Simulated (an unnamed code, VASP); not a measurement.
# TiGePd3 in VASP and in the unnamed code

```xyz
5
Lattice="4.6845 0.0000 0.0000 0.0000 4.6845 0.0000 0.0000 0.0000 4.6845" Properties=species:S:1:pos:R:3 pbc="T T T"
Ti    0.0000    0.0000    0.0000
Ge    2.3423    2.3423    2.3423
Pd    2.3423    0.0000    0.0000
Pd    0.0000    2.3423    0.0000
Pd    0.0000    0.0000    2.3423
```

Alike in both runs: task relaxation of cell and atoms; functional PBE; k mesh 8 × 8 × 8; occupations gaussian, width 0.1 eV; collinear spin.

|  | VASP | unnamed code |
| --- | --- | --- |
| version | VASP 6.6.1 | unnamed code |
| potentials or method | VASP PAW PBE potentials, release 64 (Ti_sv, Ge_d, Pd) | scalar-relativistic, plane waves, PAW |
| plane-wave cutoff (eV) | 600 | 420 |
| valence electrons in the cell | 56 | 80 |

|  | VASP | unnamed code | unnamed code less VASP |
| --- | --- | --- | --- |
| gap on the k mesh at the Fermi level, each at its own relaxed structure (eV) | none | none | - |
| net moment per atom (μB) | 0.01 | 0.00 | -0.014 |
| size of the moment on the site where the two differ most (μB) | 0.06 | 0.00 | -0.059 |
| relaxed volume (Å³/atom) | 20.49 | 20.48 | -0.005 |
| relaxed length of the cell vector where the two differ most in proportion (Å) | 4.679 | 4.679 | -0.0004 |

Site moments also hang on the region over which each program counts them. A gap of «none» marks a metal or a gap that the smearing closes. VASP's potentials hold 56 valence electrons a cell and the unnamed code's 80, so a difference there can come from the potentials and not from the codes. The unnamed code's warnings: seeded moment not kept.

How long it took:

- unnamed code: 240 s of wall time on 1 thread of an Intel Xeon at 2.5 GHz (Skylake/Cascade Lake), started by `dft run input.yaml --threads 1 --pin off --max-ram 2560MiB --backend cpu --events-out ev --progress --plain --runs-dir out`.

Each run was timed once on a shared host, so it is rough. The unnamed code's time covers its whole relaxation, of 3 steps. The unnamed code was a development build.
